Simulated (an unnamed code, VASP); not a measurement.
# BaTe in VASP and in the unnamed code

```
CELL_PARAMETERS angstrom
3.92147 0.00000 0.00000
0.00000 3.92147 0.00000
0.00000 0.00000 3.92147
ATOMIC_POSITIONS crystal
Ba 0.00000 0.00000 0.00000
Te 0.50000 0.50000 0.50000
```

Change from the starting cell: strain -0.080 along x and y, -0.080 along z, atoms carried along.

Alike in both runs: task single point; functional PBEsol; k mesh 6 × 6 × 6; occupations gaussian, width 0.05 eV; no spin polarisation.

|  | VASP | unnamed code |
| --- | --- | --- |
| version | VASP 6.6.1 | unnamed code |
| potentials or method | VASP PAW PBE potentials, release 64 (Ba_sv, Te) | scalar-relativistic, plane waves, PAW |
| plane-wave cutoff (eV) | 520 | 420 |
| valence electrons in the cell | 16 | 26 |

VASP gave:

| Property | Result |
| --- | --- |
| pressure (GPa) | 10.7 |

**Question.** Estimate the unnamed code's values.

**Answer.** Pressure (GPa): 9.5.

VASP's potentials were made for PBE, not for PBEsol. VASP's potentials hold 16 valence electrons a cell and the unnamed code's 26, so a difference there can come from the potentials and not from the codes.

Spin-orbit coupling is off throughout.
